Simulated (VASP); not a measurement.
# Cr (Pm-3n) in VASP: relaxation of cell and atoms with PBE

Aim: the relaxation of cell and atoms of Cr with PBE.

All numbers are computed with VASP 6.6.1; they aren't measurements. Logs are shortened: lines on timing, memory, paths and dates and some standing lists are left out, and cuts for length are marked.

## Step 1: The cell of the first run

The structure is cubic, space group Pm-3n (No. 223). The conventional cell has a = 4.541 Å, b = 4.541 Å, c = 4.541 Å, α = 90.00°, β = 90.00°, γ = 90.00°. Cr (site symmetry m-3) has 12 Cr at 2.54 Å within 3.3 Å. Cr (site symmetry -4m2) has 14 Cr at 2.27 to 2.78 Å within 3.0 Å.

## Step 2: Relaxation of cell and atoms, PBE

The input, INCAR:

```
SYSTEM = Cr
ALGO     = Fast           ! electronic algorithm
EDIFF    = 1E-6           ! SCF threshold, eV
EDIFFG   = -0.01          ! ionic threshold
ENCUT    = 600            ! plane-wave cutoff, eV
GGA      = PE             ! functional
IBRION   = 2              ! ionic algorithm
ISIF     = 3              ! what is computed and relaxed
ISMEAR   = 0              ! smearing method
LASPH    = .True.         ! aspherical terms in the spheres
LCHARG   = .False.        ! write CHGCAR
LREAL    = .False.        ! projectors in reciprocal space
LWAVE    = .False.        ! write WAVECAR
NELM     = 100            ! most SCF steps
NSW      = 100            ! ionic steps
PREC     = Accurate       ! precision mode
SIGMA    = 0.1            ! smearing width, eV
```

The input, KPOINTS:

```
k-points
0
Gamma
  8 8 8
  0 0 0
```

The input, POSCAR:

```
Cr
1.0
    4.5405444649      0.0000000000      0.0000000000
    0.0000000000      4.5405444649      0.0000000000
    0.0000000000      0.0000000000      4.5405444649
Cr
8
Direct
    0.5000000000      0.5000000000      0.5000000000
    0.0000000000      0.0000000000      0.0000000000
    0.2500000000      0.0000000000      0.5000000000
    0.5000000000      0.2500000000      0.0000000000
    0.5000000000      0.7500000000      0.0000000000
    0.7500000000      0.0000000000      0.5000000000
    0.0000000000      0.5000000000      0.7500000000
    0.0000000000      0.5000000000      0.2500000000
```

Potentials or basis: VASP PAW PBE potentials, release 64 (Cr_pv).

Command:

```sh
$ cat potpaw_PBE.64/Cr_pv/POTCAR > POTCAR
$ mpirun -np 1 vasp_std > vasp.out
```

OUTCAR:

```text
SYSTEM = Cr
   EDIFF = 1E-6
   EDIFFG = -0.01
   ENCUT = 600
   GGA = PE
   IBRION = 2
   ISIF = 3
   ISMEAR = 0
   LASPH = .True.
   LREAL = .False.
   NELM = 100
   NSW = 100
   PREC = Accurate

 ion  position               nearest neighbor table
   1  0.500  0.500  0.500-   3 2.54   4 2.54   5 2.54   6 2.54   7 2.54   8 2.54   4 2.54   5 2.54
                             3 2.54   6 2.54   7 2.54   8 2.54
   2  0.000  0.000  0.000-   3 2.54   4 2.54   5 2.54   6 2.54   7 2.54   8 2.54   3 2.54   6 2.54
                             7 2.54   8 2.54   4 2.54   5 2.54
   3  0.250  0.000  0.500-   6 2.27   6 2.27   1 2.54   2 2.54   1 2.54   2 2.54   8 2.78   5 2.78
                             4 2.78   5 2.78   4 2.78   7 2.78   8 2.78   7 2.78
   4  0.500  0.250  0.000-   5 2.27   5 2.27   1 2.54   1 2.54   2 2.54   2 2.54   8 2.78   3 2.78
                             3 2.78   6 2.78   6 2.78   7 2.78   7 2.78   8 2.78
   5  0.500  0.750  0.000-   4 2.27   4 2.27   1 2.54   1 2.54   2 2.54   2 2.54   8 2.78   3 2.78
                             3 2.78   6 2.78   6 2.78   7 2.78   7 2.78   8 2.78
   6  0.750  0.000  0.500-   3 2.27   3 2.27   1 2.54   2 2.54   1 2.54   2 2.54   8 2.78   4 2.78
                             4 2.78   5 2.78   5 2.78   7 2.78   8 2.78   7 2.78
   7  0.000  0.500  0.750-   8 2.27   8 2.27   1 2.54   2 2.54   2 2.54   1 2.54   3 2.78   4 2.78
                             5 2.78   3 2.78   6 2.78   6 2.78   4 2.78   5 2.78
   8  0.000  0.500  0.250-   7 2.27   7 2.27   1 2.54   2 2.54   2 2.54   1 2.54   3 2.78   4 2.78
                             5 2.78   3 2.78   6 2.78   6 2.78   4 2.78   5 2.78

  LATTYP: Found a simple cubic cell.
 ALAT       =     4.5405444649

  Lattice vectors:

 A1 = (   4.5405444649,   0.0000000000,   0.0000000000)
 A2 = (   0.0000000000,   4.5405444649,   0.0000000000)
 A3 = (   0.0000000000,   0.0000000000,   4.5405444649)

Analysis of symmetry for initial positions (statically):
=====================================================================
 Subroutine PRICEL returns:
 Original cell was already a primitive cell.

 Routine SETGRP: Setting up the symmetry group for a
 simple cubic supercell.

 Subroutine GETGRP returns: Found 48 space group operations
 (whereof 24 operations were pure point group operations)
 out of a pool of 48 trial point group operations.

The static configuration has the point symmetry T_h .
 The point group associated with its full space group is O_h .

Analysis of symmetry for dynamics (positions and initial velocities):
=====================================================================
 Subroutine PRICEL returns:
 Original cell was already a primitive cell.

 Routine SETGRP: Setting up the symmetry group for a
 simple cubic supercell.

 Subroutine GETGRP returns: Found 48 space group operations
 (whereof 24 operations were pure point group operations)
 out of a pool of 48 trial point group operations.

The dynamic configuration has the point symmetry T_h .
 The point group associated with its full space group is O_h .

 Subroutine INISYM returns: Found 48 space group operations
 (whereof 24 operations are pure point group operations),
 and found     1 'primitive' translations

----------------------------------------------------------------------------------------

                                     Primitive cell

  volume of cell :      93.6103

  direct lattice vectors                    reciprocal lattice vectors
     4.540544465  0.000000000  0.000000000     0.220237905  0.000000000  0.000000000
     0.000000000  4.540544465  0.000000000     0.000000000  0.220237905  0.000000000
     0.000000000  0.000000000  4.540544465     0.000000000  0.000000000  0.220237905

  length of vectors
     4.540544465  4.540544465  4.540544465     0.220237905  0.220237905  0.220237905

  position of ions in fractional coordinates (direct lattice)
     0.500000000  0.500000000  0.500000000
     0.000000000  0.000000000  0.000000000
     0.250000000  0.000000000  0.500000000
     0.500000000  0.250000000  0.000000000
     0.500000000  0.750000000  0.000000000
     0.750000000  0.000000000  0.500000000
     0.000000000  0.500000000  0.750000000
     0.000000000  0.500000000  0.250000000

  ion indices of the primitive-cell ions
   primitive index   ion index
                 1           1
                 2           2
                 3           3
                 4           4
                 5           5
                 6           6
                 7           7
                 8           8

----------------------------------------------------------------------------------------

 KPOINTS: k-points

Automatic generation of k-mesh.
 Grid dimensions read from file:
 generate k-points for:    8    8    8

 Generating k-lattice:

  Cartesian coordinates                     Fractional coordinates (reciprocal lattice)
     0.027529738  0.000000000  0.000000000     0.125000000  0.000000000  0.000000000
     0.000000000  0.027529738  0.000000000     0.000000000  0.125000000  0.000000000
     0.000000000  0.000000000  0.027529738     0.000000000  0.000000000  0.125000000

  Length of vectors
     0.027529738  0.027529738  0.027529738

  Shift w.r.t. Gamma in fractional coordinates (k-lattice)
     0.000000000  0.000000000  0.000000000

 Subroutine IBZKPT returns following result:
 ===========================================

 Found     35 irreducible k-points:

 Following reciprocal coordinates:
            Coordinates               Weight
  0.000000  0.000000  0.000000      1.000000
  0.125000  0.000000  0.000000      6.000000
  0.250000  0.000000  0.000000      6.000000
  0.375000  0.000000  0.000000      6.000000
  0.500000  0.000000  0.000000      3.000000
  0.125000  0.125000  0.000000     12.000000
[... 16 lines left out ...]
  0.375000  0.375000  0.125000     24.000000
  0.500000  0.375000  0.125000     24.000000
 [... further k-points ...]
   k-points           NKPTS =     35   k-points in BZ     NKDIM =     35   number of bands    NBANDS=     57
   number of dos      NEDOS =    301   number of ions     NIONS =      8
   total plane-waves  NPLWV =  46656
   dimension x,y,z NGX =    36 NGY =   36 NGZ =   36
   dimension x,y,z NGXF=    72 NGYF=   72 NGZF=   72
   ions per type =               8
   NGX,Y,Z   is equivalent  to a cutoff of  13.18, 13.18, 13.18 a.u.
   NGXF,Y,Z  is equivalent  to a cutoff of  26.36, 26.36, 26.36 a.u.
 SYSTEM =  Cr
   PREC   = accura    normal or accurate (medium, high low for compatibility)
   ISTART =      0    job   : 0-new  1-cont  2-samecut
   ICHARG =      2    charge: 1-file 2-atom 10-const
   ISPIN  =      1    spin polarized calculation?
   LNONCOLLINEAR =      F non collinear calculations
   LSORBIT =      F    spin-orbit coupling
   LASPH  =      T    aspherical Exc in radial PAW
   ENCUT  =  600.0 eV  44.10 Ry    6.64 a.u.   9.07  9.07  9.07*2*pi/ulx,y,z
   NELM   =    100;   NELMIN=  2; NELMDL= -5     # of ELM steps
   EDIFF  = 0.1E-05   stopping-criterion for ELM
   LREAL  =      F    real-space projection
   EDIFFG = -.1E-01   stopping-criterion for IOM
   NSW    =    100    number of steps for IOM
   IBRION =      2    ionic relax: 0-MD 1-quasi-New 2-CG
   NFREE  =      1    steps in history (QN), initial steepest desc. (CG)
   ISIF   =      3    stress and relaxation
   ISYM   =      2    0-nonsym 1-usesym 2-fastsym
   POTIM  = 0.5000    time-step for ionic-motion
   TEBEG  =    0.0;   TEEND  =   0.0 temperature during run
   PSTRESS=    0.0 pullay stress
   NELECT =      96.0000    total number of electrons
   NUPDOWN=      -1.0000    fix difference up-down
   EMIN   =  10.00;   EMAX   =-10.00  energy-range for DOS
   EFERMI =   0.00;   METHOD = LEGACY
   ISMEAR =     0;   SIGMA  =   0.10  broadening in eV -4-tet -1-fermi 0-gaus
   EFERMI_NEDOS =   21; number of points for ismear=-14 and -15
   IALGO  =     68    algorithm
   IMIX   =      4    mixing-type and parameters
     AMIX     =   0.40;   BMIX     =  1.00
     AMIX_MAG =   1.60;   BMIX_MAG =  1.00
  volume/ion in A,a.u.               =      11.70        78.96
  Fermi-wavevector in a.u.,A,eV,Ry     =   1.650912  3.119772 37.082829  2.725511
  Thomas-Fermi vector in A             =   2.739781
   LORBIT       =      0    0 simple, 1 ext, 2 COOP (PROOUT), +10 PAW based schemes
   GGA     = PE    functional components
   LHFCALC =     F    Hartree Fock is set to
   AEXX    =    0.0000 exact exchange contribution
   IVDW    =     0    specifies the selected vdW correction
   LEPSILON=     F    determine dielectric tensor
   LRPA    =     F    only Hartree local field effects (RPA)
 conjugate gradient relaxation of ions
 non-spin polarized calculation
 RMM-DIIS sequential band-by-band and
 Gauss-broadening in eV      SIGMA  =   0.10
  energy-cutoff  :      600.00
  volume of cell :       93.61
 maximum number of plane-waves:      3138
   NGX = 19   NGY = 19   NGZ = 19

--------------------------------------- Ionic step        1  -------------------------------------------

 number of electron      95.9999919 magnetization

 Free energy of the ion-electron system (eV)
  ---------------------------------------------------
  ext. energy  EPLUGINS =         0.00000000
  ---------------------------------------------------
  free energy    TOTEN  =       -75.60643022 eV

  energy without entropy =      -75.58718259  energy(sigma->0) =      -75.59680641

------------------------ aborting loop because EDIFF is reached ----------------------------------------

  FORCE on cell =-STRESS in cart. coord.  units (eV):
  Direction    XX          YY          ZZ          XY          YZ          ZX
  --------------------------------------------------------------------------------------
  -------------------------------------------------------------------------------------
  Total       -0.2347077     -0.2347077     -0.2347077     -0.0000000     -0.0000000     -0.0000000
  in kB       -4.0171137     -4.0171137     -4.0171137     -0.0000000     -0.0000000     -0.0000000
  external PRESSURE =      -4.0171137 kB  Pullay stress =       0.0000000 kB
[... 69 lines left out ...]
  energy  without entropy=      -75.5868131657  energy(sigma->0) =      -75.59639209

--------------------------------------- Ionic step        3  -------------------------------------------

 number of electron      95.9999921 magnetization

 Free energy of the ion-electron system (eV)
  ---------------------------------------------------
  ext. energy  EPLUGINS =         0.00000000
  ---------------------------------------------------
  free energy    TOTEN  =       -75.60656535 eV

  energy without entropy =      -75.58734745  energy(sigma->0) =      -75.59695640

 E-fermi :  10.6532     XC(G=0): -13.5950

 val. band max:       10.5953491080   @ k =   0.3750   0.3750   0.1250
 cond. band min:      10.6758093603   @ k =   0.1250   0.1250   0.0000
 fundamental gap:      0.0804602523
 Fermi energy:        10.6531894833

 k-point     1 :       0.0000    0.0000    0.0000
  band No.  band energies     occupation
      1     -33.0236      2.00000
      2     -33.0236      2.00000
      3     -32.9140      2.00000
      4     -32.7066      2.00000
      5     -32.7066      2.00000
      6     -32.7066      2.00000
[... 1429 lines left out ...]
     56      11.9530      0.00000
     57      12.0180      0.00000

 [... further k-points ...]

------------------------ aborting loop because EDIFF is reached ----------------------------------------

  FORCE on cell =-STRESS in cart. coord.  units (eV):
  Direction    XX          YY          ZZ          XY          YZ          ZX
  --------------------------------------------------------------------------------------
  -------------------------------------------------------------------------------------
  Total        0.0282512      0.0282512      0.0282512      0.0000000      0.0000000     -0.0000000
  in kB        0.4841888      0.4841888      0.4841888      0.0000000      0.0000000     -0.0000000
  external PRESSURE =       0.4841888 kB  Pullay stress =       0.0000000 kB
[... 23 lines left out ...]
  FREE ENERGIE OF THE ION-ELECTRON SYSTEM (eV)
  ---------------------------------------------------
  free  energy   TOTEN  =       -75.6065653540 eV

  energy  without entropy=      -75.5873474498  energy(sigma->0) =      -75.59695640

 reached required accuracy - stopping structural energy minimisation
```

Wall time 4.4 min (1 thread of Intel Xeon 6975P-C (Granite Rapids), shared host); peak memory 0.3 GiB.

Results:

| Item | Value |
| --- | --- |
| Free energy | -75.6066 eV |
| Relaxed volume | 11.69 Å³/atom |
| Relaxed cell | a = 4.538 Å, b = 4.538 Å, c = 4.538 Å, α = 90.00°, β = 90.00°, γ = 90.00° |
| Space group after relaxing (to 0.1 Å) | Pm-3n (No. 223) |
| Energy gained by relaxing | 0.0 meV/atom |
| Ionic steps | 3 |
| Pressure after relaxing | 0.0 GPa |
| Band gap on the k mesh | zero (bands 48 and 49 overlap by 0.50 eV) |

Step by step:
| step | energy change (eV) | largest force (eV/Å) | pressure (GPa) | volume (Å³) |
| --- | --- | --- | --- | --- |
| 1 | 0.0000 | 0.0000 | -0.40 | 93.61 |
| 2 | 0.0005 | 0.0000 | 0.70 | 93.21 |
| 3 | -0.0001 | 0.0000 | 0.05 | 93.48 |

Final structure:
```
CELL_PARAMETERS angstrom
4.53849 0.00000 0.00000
0.00000 4.53849 0.00000
0.00000 0.00000 4.53849
ATOMIC_POSITIONS crystal
Cr 0.50000 0.50000 0.50000
Cr 0.00000 0.00000 0.00000
Cr 0.25000 0.00000 0.50000
Cr 0.50000 0.25000 0.00000
Cr 0.50000 0.75000 0.00000
Cr 0.75000 0.00000 0.50000
Cr 0.00000 0.50000 0.75000
Cr 0.00000 0.50000 0.25000
```

Caveat: the run has no spin polarisation. Spin polarisation is off, so any magnetic state and its effect on volume and gap are missing.

The gap in the log of VASP goes by the Fermi energy; the results here count the filled bands.